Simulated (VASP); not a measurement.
# ZnNi (Pm-3m) in VASP: further runs

Runs on ZnNi. Level: LDA. Tasks: single point, relaxation of cell and atoms.

All numbers are computed with VASP 6.6.1; they aren't measurements. Logs are shortened: lines on timing, memory, paths and dates and some standing lists are left out, and cuts for length are marked.

### Step 1. The cell of the first run

It takes space group Pm-3m (No. 221, cubic). The conventional cell has a = 2.789 Å, b = 2.789 Å, c = 2.789 Å, α = 90.00°, β = 90.00°, γ = 90.00°. Within 3.2 Å of Zn (site symmetry m-3m) lie 8 Ni at 2.42 Å and 6 Zn at 2.79 Å. Within 3.2 Å of Ni (site symmetry m-3m) lie 8 Zn at 2.42 Å and 6 Ni at 2.79 Å.

### Step 2. Single point, LDA (10.84 Å³/atom)

Contents of INCAR:

```
  PREC = Accurate
  ENCUT = 600
  EDIFF = 1E-6
  ISMEAR = -1
  SIGMA = 0.15
  LREAL = F
  LASPH = T
  NELM = 120
  ALGO = Normal
  ISIF = 2
  LWAVE = F
  LCHARG = F
  NBANDS = 18
  GGA_COMPAT = F
```

Contents of KPOINTS:

```
regular mesh
0
Gamma
  14 14 14
```

Contents of POSCAR:

```
ZnNi
1.0
    2.7888083012      0.0000000000      0.0000000000
    0.0000000000      2.7888083012      0.0000000000
    0.0000000000      0.0000000000      2.7888083012
Zn Ni
1 1
Direct
    0.5000000000      0.5000000000      0.5000000000
    0.0000000000      0.0000000000      0.0000000000
```

Potentials or basis: VASP PAW LDA potentials, release 64 (Zn, Ni).

Run with:

```bash
> cat potpaw_LDA.64/Zn/POTCAR potpaw_LDA.64/Ni/POTCAR > POTCAR
> mpirun -np 1 vasp_std > vasp.out
```

OUTCAR:

```text
PREC = Accurate
   ENCUT = 600
   EDIFF = 1E-6
   ISMEAR = -1
   LREAL = F
   LASPH = T
   NELM = 120
   ISIF = 2

 ion  position               nearest neighbor table
   1  0.500  0.500  0.500-   2 2.42   2 2.42   2 2.42   2 2.42   2 2.42   2 2.42   2 2.42   2 2.42

   2  0.000  0.000  0.000-   1 2.42   1 2.42   1 2.42   1 2.42   1 2.42   1 2.42   1 2.42   1 2.42

  LATTYP: Found a simple cubic cell.
 ALAT       =     2.7888083012

  Lattice vectors:

 A1 = (   2.7888083012,   0.0000000000,   0.0000000000)
 A2 = (   0.0000000000,   2.7888083012,   0.0000000000)
 A3 = (   0.0000000000,   0.0000000000,   2.7888083012)

Analysis of symmetry for initial positions (statically):
=====================================================================
 Subroutine PRICEL returns:
 Original cell was already a primitive cell.

 Routine SETGRP: Setting up the symmetry group for a
 simple cubic supercell.

 Subroutine GETGRP returns: Found 48 space group operations
 (whereof 48 operations were pure point group operations)
 out of a pool of 48 trial point group operations.

The static configuration has the point symmetry O_h .

Analysis of symmetry for dynamics (positions and initial velocities):
=====================================================================
 Subroutine PRICEL returns:
 Original cell was already a primitive cell.

 Routine SETGRP: Setting up the symmetry group for a
 simple cubic supercell.

 Subroutine GETGRP returns: Found 48 space group operations
 (whereof 48 operations were pure point group operations)
 out of a pool of 48 trial point group operations.

The dynamic configuration has the point symmetry O_h .

 Subroutine INISYM returns: Found 48 space group operations
 (whereof 48 operations are pure point group operations),
 and found     1 'primitive' translations

----------------------------------------------------------------------------------------

                                     Primitive cell

  volume of cell :      21.6898

  direct lattice vectors                    reciprocal lattice vectors
     2.788808301  0.000000000  0.000000000     0.358576098  0.000000000  0.000000000
     0.000000000  2.788808301  0.000000000     0.000000000  0.358576098  0.000000000
     0.000000000  0.000000000  2.788808301     0.000000000  0.000000000  0.358576098

  length of vectors
     2.788808301  2.788808301  2.788808301     0.358576098  0.358576098  0.358576098

  position of ions in fractional coordinates (direct lattice)
     0.500000000  0.500000000  0.500000000
     0.000000000  0.000000000  0.000000000

  ion indices of the primitive-cell ions
   primitive index   ion index
                 1           1
                 2           2

----------------------------------------------------------------------------------------

 KPOINTS: regular mesh

Automatic generation of k-mesh.
 Grid dimensions read from file:
 generate k-points for:   14   14   14

 Generating k-lattice:

  Cartesian coordinates                     Fractional coordinates (reciprocal lattice)
     0.025612578  0.000000000  0.000000000     0.071428571  0.000000000  0.000000000
     0.000000000  0.025612578  0.000000000     0.000000000  0.071428571  0.000000000
     0.000000000  0.000000000  0.025612578     0.000000000  0.000000000  0.071428571

  Length of vectors
     0.025612578  0.025612578  0.025612578

  Shift w.r.t. Gamma in fractional coordinates (k-lattice)
     0.000000000  0.000000000  0.000000000

 Subroutine IBZKPT returns following result:
 ===========================================

 Found    120 irreducible k-points:

 Following reciprocal coordinates:
            Coordinates               Weight
  0.000000  0.000000  0.000000      1.000000
  0.071429  0.000000  0.000000      6.000000
  0.142857  0.000000  0.000000      6.000000
  0.214286  0.000000  0.000000      6.000000
  0.285714  0.000000  0.000000      6.000000
  0.357143  0.000000  0.000000      6.000000
[... 16 lines left out ...]
  0.285714  0.214286  0.000000     24.000000
  0.357143  0.214286  0.000000     24.000000
 [... further k-points ...]
   k-points           NKPTS =    120   k-points in BZ     NKDIM =    120   number of bands    NBANDS=     18
   number of dos      NEDOS =    301   number of ions     NIONS =      2
   total plane-waves  NPLWV =  13824
   dimension x,y,z NGX =    24 NGY =   24 NGZ =   24
   dimension x,y,z NGXF=    48 NGYF=   48 NGZF=   48
   ions per type =               1   1
   NGX,Y,Z   is equivalent  to a cutoff of  14.31, 14.31, 14.31 a.u.
   NGXF,Y,Z  is equivalent  to a cutoff of  28.61, 28.61, 28.61 a.u.
 SYSTEM =  unknown system
   PREC   = accura    normal or accurate (medium, high low for compatibility)
   ISTART =      0    job   : 0-new  1-cont  2-samecut
   ICHARG =      2    charge: 1-file 2-atom 10-const
   ISPIN  =      1    spin polarized calculation?
   LNONCOLLINEAR =      F non collinear calculations
   LSORBIT =      F    spin-orbit coupling
   LASPH  =      T    aspherical Exc in radial PAW
   ENCUT  =  600.0 eV  44.10 Ry    6.64 a.u.   5.57  5.57  5.57*2*pi/ulx,y,z
   NELM   =    120;   NELMIN=  2; NELMDL= -5     # of ELM steps
   EDIFF  = 0.1E-05   stopping-criterion for ELM
   LREAL  =      F    real-space projection
   EDIFFG = 0.1E-04   stopping-criterion for IOM
   NSW    =      0    number of steps for IOM
   IBRION =     -1    ionic relax: 0-MD 1-quasi-New 2-CG
   NFREE  =      0    steps in history (QN), initial steepest desc. (CG)
   ISIF   =      2    stress and relaxation
   ISYM   =      2    0-nonsym 1-usesym 2-fastsym
   POTIM  = 0.5000    time-step for ionic-motion
   TEBEG  =    0.0;   TEEND  =   0.0 temperature during run
   PSTRESS=    0.0 pullay stress
   NELECT =      22.0000    total number of electrons
   NUPDOWN=      -1.0000    fix difference up-down
   EMIN   =  10.00;   EMAX   =-10.00  energy-range for DOS
   EFERMI =   0.00;   METHOD = LEGACY
   ISMEAR =    -1;   SIGMA  =   0.15  broadening in eV -4-tet -1-fermi 0-gaus
   EFERMI_NEDOS =   21; number of points for ismear=-14 and -15
   IALGO  =     38    algorithm
   IMIX   =      4    mixing-type and parameters
     AMIX     =   0.40;   BMIX     =  1.00
     AMIX_MAG =   1.60;   BMIX_MAG =  1.00
  volume/ion in A,a.u.               =      10.84        73.19
  Fermi-wavevector in a.u.,A,eV,Ry     =   1.644866  3.108345 36.811686  2.705583
  Thomas-Fermi vector in A             =   2.734759
   LORBIT       =      0    0 simple, 1 ext, 2 COOP (PROOUT), +10 PAW based schemes
   GGA     = CA    functional components
   LHFCALC =     F    Hartree Fock is set to
   AEXX    =    0.0000 exact exchange contribution
   IVDW    =     0    specifies the selected vdW correction
   LEPSILON=     F    determine dielectric tensor
   LRPA    =     F    only Hartree local field effects (RPA)
 non-spin polarized calculation
  energy-cutoff  :      600.00
  volume of cell :       21.69
 maximum number of plane-waves:       740
 NGX is ok and might be reduce to    24

 number of electron      22.0000005 magnetization

 Free energy of the ion-electron system (eV)
  ---------------------------------------------------
  ext. energy  EPLUGINS =         0.00000000
  ---------------------------------------------------
  free energy    TOTEN  =        -9.05622524 eV

  energy without entropy =       -8.98778295  energy(sigma->0) =       -9.02200409

 E-fermi :   7.0380     XC(G=0): -13.7043

 val. band max:        7.0363192063   @ k =   0.5000   0.4286   0.1429
 cond. band min:       7.0442001993   @ k =   0.4286   0.0714   0.0714
 fundamental gap:      0.0078809931
 Fermi energy:         7.0379973803

 k-point     1 :       0.0000    0.0000    0.0000
  band No.  band energies     occupation
      1      -3.8707      2.00000
      2      -1.0301      2.00000
      3      -1.0301      2.00000
      4      -0.0456      2.00000
      5      -0.0456      2.00000
      6      -0.0456      2.00000
[... 10 lines left out ...]
     17      23.3701      0.00000
     18      32.7259      0.00000

 k-point     2 :       0.0714    0.0000    0.0000
  band No.  band energies     occupation
      1      -3.7662      2.00000
      2      -1.0142      2.00000
      3      -1.0028      2.00000
      4      -0.0564      2.00000
      5      -0.0564      2.00000
      6      -0.0399      2.00000
[... 10 lines left out ...]
     17      23.8269      0.00000
     18      31.7499      0.00000

 k-point     3 :       0.1429    0.0000    0.0000
  band No.  band energies     occupation
      1      -3.4571      2.00000
      2      -0.9695      2.00000
      3      -0.9235      2.00000
      4      -0.0866      2.00000
      5      -0.0866      2.00000
      6      -0.0238      2.00000
[... 10 lines left out ...]
     17      25.5113      0.00000
     18      30.0533      0.00000

 k-point     4 :       0.2143    0.0000    0.0000
  band No.  band energies     occupation
      1      -2.9587      2.00000
      2      -0.9035      2.00000
      3      -0.7962      2.00000
      4      -0.1300      2.00000
      5      -0.1300      2.00000
      6      -0.0005      2.00000
[... 375 lines left out ...]
      4      -0.1853      2.00000
      5      -0.1689      2.00000
      6      -0.0716      2.00000
[... 10 lines left out ...]
     17      27.1889      0.00000
     18      28.4695      0.00000

 k-point    23 :       0.2857    0.2143    0.0000
  band No.  band energies     occupation
      1      -1.6381      2.00000
      2      -0.7503      2.00000
      3      -0.4752      2.00000
      4      -0.2306      2.00000
      5      -0.0982      2.00000
      6      -0.0506      2.00000
[... 10 lines left out ...]
     17      27.4358      0.00000
     18      27.6790      0.00000

 k-point    24 :       0.3571    0.2143    0.0000
  band No.  band energies     occupation
      1      -1.2203      2.00000
      2      -0.7412      2.00000
      3      -0.4133      2.00000
      4      -0.2764      2.00000
      5      -0.1168      2.00000
      6       0.4111      2.00000
[... 10 lines left out ...]
     17      25.8329      0.00000
     18      26.3062      0.00000

 [... further k-points ...]

------------------------ aborting loop because EDIFF is reached ----------------------------------------

  FORCE on cell =-STRESS in cart. coord.  units (eV):
  Direction    XX          YY          ZZ          XY          YZ          ZX
  --------------------------------------------------------------------------------------
  -------------------------------------------------------------------------------------
  Total        0.6800487      0.6800487      0.6800487      0.0000000     -0.0000000      0.0000000
  in kB       50.2336390     50.2336390     50.2336390      0.0000000     -0.0000000      0.0000000
  external PRESSURE =      50.2336390 kB  Pullay stress =       0.0000000 kB

 VOLUME and BASIS-vectors are now :
 -----------------------------------------------------------------------------
  energy-cutoff  :      600.00
  volume of cell :       21.69
      direct lattice vectors                 reciprocal lattice vectors
     2.788808301  0.000000000  0.000000000     0.358576098  0.000000000  0.000000000
     0.000000000  2.788808301  0.000000000     0.000000000  0.358576098  0.000000000
     0.000000000  0.000000000  2.788808301     0.000000000  0.000000000  0.358576098

 POSITION                                       TOTAL-FORCE (eV/Angst)
 -----------------------------------------------------------------------------------
      1.39440      1.39440      1.39440         0.000000      0.000000      0.000000
      0.00000      0.00000      0.00000         0.000000      0.000000      0.000000
 -----------------------------------------------------------------------------------
    total drift:                                0.000000      0.000000     -0.000000

  FREE ENERGIE OF THE ION-ELECTRON SYSTEM (eV)
  ---------------------------------------------------
  free  energy   TOTEN  =        -9.0562252359 eV

  energy  without entropy=       -8.9877829452  energy(sigma->0) =       -9.02200409
```

Wall time 20 s (1 thread of Intel Xeon 8481C, shared host); peak memory 0.17 GiB.

Results:

```
Free energy            : -9.0562 eV
Pressure               : 5.0 GPa
Band gap on the k mesh : zero (bands 11 and 12 overlap by 6.15 eV)
```

Caveat: the cell stands under pressure. Spin polarisation is off, so any magnetic state and its effect on volume and gap are missing.

### Step 3. Relaxation of cell and atoms, LDA

This run uses another cell than the first one, of 12.30 Å³/atom.

Contents of INCAR:

```
SYSTEM = ZnNi
ALGO = Normal
EDIFF = 1E-7
EDIFFG = -0.05
ENCUT = 600
GGA = CA
GGA_COMPAT = .FALSE.
IBRION = 2
ISIF = 3
ISMEAR = 0
LASPH = .TRUE.
LCHARG = .FALSE.
LREAL = .FALSE.
LWAVE = .FALSE.
NELM = 120
NELMIN = 4
NSW = 100
PREC = Accurate
SIGMA = 0.1
```

Contents of KPOINTS:

```
k-points
0
G
  8 8 8
  0 0 0
```

Contents of POSCAR:

```
ZnNi
1.0
    2.9083000000      0.0000000000      0.0000000000
    0.0000000000      2.9083000000      0.0000000000
    0.0000000000      0.0000000000      2.9083000000
Zn Ni
1 1
Direct
    0.5000000000      0.5000000000      0.5000000000
    0.0000000000      0.0000000000      0.0000000000
```

Potentials or basis: VASP PAW LDA potentials, release 64 (Zn, Ni).

Run with:

```bash
> cat potpaw_LDA.64/Zn/POTCAR potpaw_LDA.64/Ni/POTCAR > POTCAR
> mpirun -np 1 vasp_std > vasp.out
```

Run time: 27 s. Hardware: 1 thread of Intel Xeon (Emerald Rapids), shared host; peak memory 0.14 GiB.

The run converged. Its results:

```
Free energy                           : -9.0328 eV
Relaxed volume                        : 11.12 Å³/atom
Relaxed cell                          : a = 2.812 Å, b = 2.812 Å, c = 2.812 Å, α = 90.00°, β = 90.00°, γ = 90.00°
Space group after relaxing (to 0.1 Å) : Pm-3m (No. 221)
Energy gained by relaxing             : 62.2 meV/atom
Ionic steps                           : 3
Pressure after relaxing               : -0.2 GPa
Band gap on the k mesh                : zero (bands 11 and 12 overlap by 5.92 eV)
```

Step by step:
| step | energy change (eV) | largest force (eV/Å) | pressure (GPa) | volume (Å³) |
| --- | --- | --- | --- | --- |
| 1 | 0.0000 | 0.0000 | -15.17 | 24.60 |
| 2 | -0.0521 | 0.0000 | 16.24 | 20.68 |
| 3 | -0.1244 | 0.0000 | -0.18 | 22.23 |

Final structure:
```yaml
crystal:
  lattice:
    - [2.81196, 0.00000, 0.00000]
    - [0.00000, 2.81196, 0.00000]
    - [0.00000, 0.00000, 2.81196]
  atoms:
    - { symbol: Zn, position: [0.50000, 0.50000, 0.50000] }
    - { symbol: Ni, position: [0.00000, 0.00000, 0.00000] }
```

Levels at points of the mesh, in eV from the Fermi level:
```tsv
k point	band 9	band 10	band 11	band 12	band 13	band 14
(0.00, 0.00, 0.00)	-0.95	-0.95	-0.95	7.58	7.58	7.58
(0.50, 0.00, 0.00)	-1.83	-1.83	-1.06	-0.10	13.89	13.89
(0.50, 0.50, 0.00)	-1.49	-1.21	-1.21	-0.63	3.91	4.26
(0.50, 0.50, 0.50)	-0.60	-0.60	5.29	5.76	5.76	5.76
```

Spin polarisation is off, so any magnetic state and its effect on volume and gap are missing. LDA usually gives volumes a few per cent too small.

### Step 4. Single point, LDA

This run uses another cell than the first one, of 10.75 Å³/atom.

Contents of INCAR:

```
PREC = Accurate
ENCUT = 600
EDIFF = 1E-6
ISMEAR = -1
SIGMA = 0.15
LREAL = False
LASPH = True
NELM = 120
ALGO = Normal
ISIF = 2
LWAVE = False
LCHARG = False
NBANDS = 18
GGA_COMPAT = False
```

Contents of KPOINTS:

```
Automatic mesh
0
Gamma
  16 16 16
```

Contents of POSCAR:

```
ZnNi
1.0
    2.7803336364      0.0000000000      0.0000000000
    0.0000000000      2.7803336364      0.0000000000
    0.0000000000      0.0000000000      2.7803336364
Zn Ni
1 1
Direct
    0.5000000000      0.5000000000      0.5000000000
    0.0000000000      0.0000000000      0.0000000000
```

Run with:

```bash
> cat potpaw_LDA.64/Zn/POTCAR potpaw_LDA.64/Ni/POTCAR > POTCAR
> mpirun -np 1 vasp_std > vasp.out
```

Wall time 34 s (1 thread of Intel Xeon 8481C, shared host); peak memory 0.19 GiB.

The run converged. Its results:

```yaml
Free_energy: -9.0490 eV
Pressure: 7.0 GPa
Band_gap_on_the_k_mesh: zero (bands 11 and 12 overlap by 6.24 eV)
```

Levels at points of the mesh, in eV from the Fermi level:
```csv
k point,band 9,band 10,band 11,band 12,band 13,band 14
"(0.00, 0.00, 0.00)",-1.06,-1.06,-1.06,7.67,7.67,7.67
"(0.50, 0.00, 0.00)",-2.00,-2.00,-1.18,-0.17,14.18,14.18
"(0.50, 0.50, 0.00)",-1.66,-1.32,-1.32,-0.73,4.04,4.38
"(0.50, 0.50, 0.50)",-0.70,-0.70,5.51,5.81,5.81,5.81
```

Caveat: the cell stands under pressure. Spin polarisation is off, so any magnetic state and its effect on volume and gap are missing.

### Step 5. Summary

| task | cell | k mesh | smearing | gap on the mesh (eV) | pressure (GPa) |
| --- | --- | --- | --- | --- | --- |
| single point | a = 2.789 Å, 2 atoms | 14 × 14 × 14 | fermi-dirac 0.15 eV | none | 5.0 |
| relaxation of cell and atoms | relaxed from a = 2.908 Å, 2 atoms | 8 × 8 × 8 | gaussian 0.1 eV | none | -0.2 |
| single point | a = 2.780 Å, 2 atoms | 16 × 16 × 16 | fermi-dirac 0.15 eV | none | 7.0 |

Alike in all rows: level LDA; potentials or basis VASP PAW LDA potentials, release 64 (Zn, Ni); no spin polarisation; cutoff (eV) 600.

Caveats: the cell stands under pressure (at least some runs).

Total energies depend on the potentials used, so only differences within one code and one set of settings carry meaning.

The gap in the log of VASP goes by the Fermi energy; the results here count the filled bands.